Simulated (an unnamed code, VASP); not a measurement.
# C: VASP beside the unnamed code

File POSCAR:

```
C
1.0
    2.4557915472      0.0000000000      0.0000000000
   -1.2278957736      2.1267778663      0.0000000000
    0.0000000000      0.0000000000     20.9167635534
C
2
Direct
    1.0000000000      0.0000000000      0.6838849874
    0.3333333333      0.6666666667      0.6838494120
```

Contents of INCAR.step1:

```
  PREC = Accurate
  ENCUT = 580
  ISMEAR = 0
  SIGMA = 0.04
  LREAL = False
  LASPH = True
  NELM = 120
  LDIPOL = True
  IDIPOL = 3
  DIPOL = 0.5 0.5 0.684
  NBANDS = 11
  GGA = PE
  ALGO = Normal
  EDIFF = 1E-5
  LWAVE = True
  LCHARG = False
  GGA_COMPAT = False
  NELMDL = -8
```

File INCAR.step2:

```
  PREC = Accurate
  ENCUT = 580
  EDIFF = 1E-6
  ISMEAR = 0
  SIGMA = 0.04
  LREAL = False
  LASPH = True
  NELM = 120
  ALGO = Normal
  ISIF = 2
  LWAVE = False
  LCHARG = False
  LDIPOL = True
  IDIPOL = 3
  DIPOL = 0.5 0.5 0.684
  METAGGA = R2SCAN
  LMIXTAU = True
  NBANDS = 11
  ISTART = 1
  GGA_COMPAT = False
```

The input KPOINTS:

```
Automatic mesh
0
Gamma
  15 15 1
```

Input for the unnamed code:

```yaml
crystal:
  lattice:
    - [2.4557915472, 0.0, 0.0]
    - [-1.2278957736, 2.1267778663, 0.0]
    - [0.0, 0.0, 20.9167635534]
  atoms:
    - { symbol: C, position: [1.0, 0.0, 0.6838849874] }
    - { symbol: C, position: [0.3333333333, 0.6666666667, 0.683849412] }
basis:
  ecutwfc: 500
kpoints:
  mp_grid: { grid: [15, 15, 1] }
hamiltonian:
  xc: r2scan
scf:
  occupations: { method: gaussian, width: 0.04 }
  n_extra_bands: 6
  max_iter: 160
output:
  forces: true
  eigenvalues: true
efield:
  axis: 3
  dipole_correction: true
```

Alike in both runs: task single point; functional r2SCAN; k mesh 15 × 15 × 1; occupations gaussian, width 0.04 eV; no spin polarisation.

```csv
,VASP,unnamed code
version,VASP 6.6.1,unnamed code
potentials or method,"VASP PAW PBE potentials, release 64 (C)","scalar-relativistic, plane waves, PAW"
plane-wave cutoff (eV),580,500
valence electrons in the cell,8,8
```

```csv
,VASP,unnamed code,unnamed code less VASP
gap on the k mesh at the Fermi level (eV),none,none,-
rms of the force components (eV/Å),0.007,0.008,+0.0001
```

VASP's potentials were made for PBE, not for r2SCAN. Atom by atom the forces differ by 0.000 eV/Å (rms over components). A gap of «none» marks a metal or a gap that the smearing closes.

Cost of the runs:

|  | VASP | unnamed code |
| --- | --- | --- |
| wall time | not given | 6.5 s |
| run on | 1 core | 2 threads |
| processor | Intel Xeon 8259CL | Arm Neoverse N1 |
| launch command | `mpirun -np 1 vasp_std > vasp.out` | `dft run input.yaml --threads 2 --pin off --max-ram 5120MiB --backend cpu --events-out ev --progress --plain --runs-dir out` |

Each run was timed once on a shared host, so it is rough. A time includes anything else that the run computed. The unnamed code was a development build.
